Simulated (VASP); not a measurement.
# Rh (Fm-3m) in VASP: elastic constants with PBEsol

Aim: the elastic constants of Rh with PBEsol.

Program: VASP 6.6.1. These are calculated values, not measurements. Logs are shortened: lines on timing, memory, paths and dates and some standing lists are left out, and cuts for length are marked.

## Step 1: The cell of the first run

The structure is cubic, space group Fm-3m (No. 225). Conventional cell: a = 3.725 Å, b = 3.725 Å, c = 3.725 Å, α = 90.00°, β = 90.00°, γ = 90.00°. Rh (site symmetry m-3m) has 12 Rh at 2.63 Å within 3.5 Å.

## Step 2: Elastic constants, PBEsol

The input, INCAR:

```
PREC = Accurate ; ENCUT = 600
EDIFF = 1E-8 ; ISMEAR = -1
SIGMA = 0.1 ; LREAL = False
LASPH = True ; NELM = 100
ALGO = Normal ; ISIF = 3
LWAVE = False ; LCHARG = True
GGA = PS ; IBRION = 6
NFREE = 2 ; POTIM = 0.015
NSW = 1
```

The input, KPOINTS:

```
regular mesh
0
Gamma
  24 24 24
```

The input, POSCAR:

```
Rh
1.0
    0.0000000000      1.8622793027      1.8622793027
    1.8622793027      0.0000000000      1.8622793027
    1.8622793027      1.8622793027      0.0000000000
Rh
1
Direct
    0.0000000000      0.0000000000      0.0000000000
```

Potentials or basis: VASP PAW PBE potentials, release 64 (Rh_pv).

Run with:

```
$ cat potpaw_PBE.64/Rh_pv/POTCAR > POTCAR
$ mpirun -np 1 vasp_std > vasp.out
```

OUTCAR:

```text
PREC = Accurate
   ENCUT = 600
   EDIFF = 1E-8
   ISMEAR = -1
   LREAL = False
   LASPH = True
   NELM = 100
   ISIF = 3
   GGA = PS
   IBRION = 6
   NFREE = 2
   POTIM = 0.015
   NSW = 1

 ion  position               nearest neighbor table
   1  0.000  0.000  0.000-

  LATTYP: Found a face centered cubic cell.
 ALAT       =     3.7245586054

  Lattice vectors:

 A1 = (   0.0000000000,   1.8622793027,   1.8622793027)
 A2 = (   1.8622793027,   0.0000000000,   1.8622793027)
 A3 = (   1.8622793027,   1.8622793027,   0.0000000000)

Analysis of symmetry for initial positions (statically):
=====================================================================
 Subroutine PRICEL returns:
 Original cell was already a primitive cell.

 Routine SETGRP: Setting up the symmetry group for a
 face centered cubic supercell.

 Subroutine GETGRP returns: Found 48 space group operations
 (whereof 48 operations were pure point group operations)
 out of a pool of 48 trial point group operations.

The static configuration has the point symmetry O_h .

Analysis of symmetry for dynamics (positions and initial velocities):
=====================================================================
 Subroutine PRICEL returns:
 Original cell was already a primitive cell.

 Routine SETGRP: Setting up the symmetry group for a
 face centered cubic supercell.

 Subroutine GETGRP returns: Found 48 space group operations
 (whereof 48 operations were pure point group operations)
 out of a pool of 48 trial point group operations.

The dynamic configuration has the point symmetry O_h .

 Subroutine INISYM returns: Found 48 space group operations
 (whereof 48 operations are pure point group operations),
 and found     1 'primitive' translations

----------------------------------------------------------------------------------------

[... 338 lines left out ...]
      4       4.4161      2.00000
      5       9.5300      2.00000
      6       9.5300      2.00000
      7       9.5300      2.00000
      8      11.8596      1.99996
      9      11.8596      1.99996
     10      28.8053      0.00000
     11      33.1290      0.00000
[... 309 lines left out ...]
 k-point    24 :       0.4583    0.0417    0.0000
  band No.  band energies     occupation
      1     -34.3845      2.00000
      2     -33.6312      2.00000
      3     -33.6306      2.00000
      4       6.3201      2.00000
      5       9.4183      2.00000
      6       9.5395      2.00000
      7      12.3980      1.99038
      8      13.5478      0.00419
      9      14.0827      0.00002
     10      22.7684      0.00000
     11      28.6030      0.00000

 [... further k-points ...]

------------------------ aborting loop because EDIFF is reached ----------------------------------------

  FORCE on cell =-STRESS in cart. coord.  units (eV):
  Direction    XX          YY          ZZ          XY          YZ          ZX
  --------------------------------------------------------------------------------------
  -------------------------------------------------------------------------------------
  Total        1.1947776      1.1947776      1.1947776     -0.0000000     -0.0000000      0.0000000
  in kB      148.1948823    148.1948823    148.1948823     -0.0000000     -0.0000000      0.0000000
  external PRESSURE =     148.1948823 kB  Pullay stress =       0.0000000 kB
[... 16 lines left out ...]
  FREE ENERGIE OF THE ION-ELECTRON SYSTEM (eV)
  ---------------------------------------------------
  free  energy   TOTEN  =        -8.1321034751 eV

  energy  without entropy=       -8.0931819385  energy(sigma->0) =       -8.11264271

 INTERNAL STRAIN TENSORS FROM STRAINED CELLS
 ============================================

 INTERNAL STRAIN TENSOR FOR ION    1 for displacements in x,y,z  (eV/Angst):
          X           Y           Z          XY          YZ          ZX
  --------------------------------------------------------------------------------
  x     0.00000     0.00000     0.00000     0.00000     0.00000     0.00000
  y    -0.00000     0.00000    -0.00000     0.00000     0.00000     0.00000
  z     0.00000     0.00000     0.00000     0.00000    -0.00000     0.00000

 INTERNAL STRAIN TENSORS FROM DISPLACED ATOMS
 ============================================

 INTERNAL STRAIN TENSOR FOR ION    1 for displacements in x,y,z  (eV/Angst):
          X           Y           Z          XY          YZ          ZX
  --------------------------------------------------------------------------------
  x     0.00000     0.00000     0.00000     0.00000     0.00000     0.00000
  y     0.00000     0.00000     0.00000     0.00000     0.00000     0.00000
  z     0.00000     0.00000     0.00000     0.00000     0.00000     0.00000

 Eigenvectors and eigenvalues of the dynamical matrix
 ----------------------------------------------------

   1 f/i=    0.000000 THz     0.000000 2PiTHz    0.000000 cm-1     0.000000 meV
             X         Y         Z           dx          dy          dz
      0.000000  0.000000  0.000000    -0.917946    0.396705    0.000000

   2 f/i=    0.000000 THz     0.000000 2PiTHz    0.000000 cm-1     0.000000 meV
             X         Y         Z           dx          dy          dz
      0.000000  0.000000  0.000000     0.000000    0.000000    1.000000

   3 f/i=    0.000000 THz     0.000000 2PiTHz    0.000000 cm-1     0.000000 meV
             X         Y         Z           dx          dy          dz
      0.000000  0.000000  0.000000    -0.396705   -0.917946    0.000000

--------------------------------------------------------------------------------------------------------

 ELASTIC MODULI CONTR FROM IONIC RELAXATION (kBar)
 Direction    XX          YY          ZZ          XY          YZ          ZX
 --------------------------------------------------------------------------------
 XX           0.0000      0.0000      0.0000      0.0000      0.0000      0.0000
 YY           0.0000      0.0000      0.0000      0.0000      0.0000      0.0000
 ZZ           0.0000      0.0000      0.0000      0.0000      0.0000      0.0000
 XY           0.0000      0.0000      0.0000      0.0000      0.0000      0.0000
 YZ           0.0000      0.0000      0.0000      0.0000      0.0000      0.0000
 ZX           0.0000      0.0000      0.0000      0.0000      0.0000      0.0000
 --------------------------------------------------------------------------------

 TOTAL ELASTIC MODULI (kBar)
 Direction    XX          YY          ZZ          XY          YZ          ZX
 --------------------------------------------------------------------------------
 XX        5511.2298   2549.2511   2549.2511     -0.0000     -0.0000     -0.0000
 YY        2549.2511   5511.2298   2549.2511      0.0000     -0.0000     -0.0000
 ZZ        2549.2511   2549.2511   5511.2298      0.0000      0.0000      0.0000
 XY          -0.0000      0.0000      0.0000   2499.7846     -0.0000      0.0000
 YZ          -0.0000     -0.0000      0.0000     -0.0000   2499.7846      0.0000
 ZX          -0.0000     -0.0000      0.0000      0.0000      0.0000   2499.7846
 --------------------------------------------------------------------------------
```

stdout:

```text
POSCAR found type information on POSCAR Rh
 POSCAR found :  1 types and       1 ions
 scaLAPACK will be used
 -----------------------------------------------------------------------------
|                                                                             |
|                                                                             |
|     You enforced a specific xc type in the INCAR file but a different       |
|     I HOPE YOU KNOW WHAT YOU ARE DOING!                                     |
|                                                                             |
 -----------------------------------------------------------------------------

 LDA part: xc-table for (Slater+PW92), standard interpolation
 POSCAR, INCAR and KPOINTS ok, starting setup
 FFT: planning ... GRIDC
 FFT: planning ... GRID_SOFT
 FFT: planning ... GRID
 WAVECAR not read
 entering main loop
 Found     1 degrees of freedom:
 Adding 6 more for cell shape distortion
 Finite differences POTIM= 0.01500 DOF=   7
 bond charge predicted
 Finite differences progress:
 bond charge predicted
 Finite differences progress:
 bond charge predicted
 Finite differences progress:
 bond charge predicted
 Finite differences progress:
 bond charge predicted
 Finite differences progress:
 bond charge predicted
 Finite differences progress:
 bond charge predicted
 Finite differences progress:
 bond charge predicted
 Finite differences progress:
 bond charge predicted
 Finite differences progress:
 bond charge predicted
 Finite differences progress:
 bond charge predicted
 Finite differences progress:
 bond charge predicted
 Finite differences progress:
 bond charge predicted
 Finite differences progress:
 bond charge predicted
 Finite differences progress:
```

It took 32 min on 1 thread of Intel Xeon 6975P-C, shared host; peak memory 1.1 GiB.

Results:

```yaml
Elastic_constants_C11_C12_C44: 566, 270, 250 GPa
Voigt_bulk_modulus: 368 GPa
```

Elastic tensor in Voigt notation (GPa, in the Cartesian axes of the cell as first typed):
```
566 270 270   0   0   0
270 566 270   0   0   0
270 270 566   0   0   0
  0   0   0 250   0   0
  0   0   0   0 250   0
  0   0   0   0   0 250
```

Clamped-ion elastic tensor (GPa):
```
566 270 270   0   0   0
270 566 270   0   0   0
270 270 566   0   0   0
  0   0   0 250   0   0
  0   0   0   0 250   0
  0   0   0   0   0 250
```

Pressure term: the cell is under a pressure of 14.8 GPa, the mean of the first three numbers on the first "in kB" line of OUTCAR. That line isn't among those quoted here. By the convention of its IBRION = 6 tables, VASP leaves the pressure out of the nine constants of the upper-left block (C11, C12, …, C33). The slopes of stress against strain, which give the moduli and decide stability, include it. So 14.8 GPa was added to those nine, and the others, such as C44, are unchanged. That makes C11 566 GPa in place of 551, and the Voigt bulk modulus 368 GPa in place of 354. The table in the OUTCAR excerpt is as VASP printed it.

Caveat: the cell is under stress, which shifts elastic constants; the PAW data sets were made with another functional, which shifts forces and pressure a little.
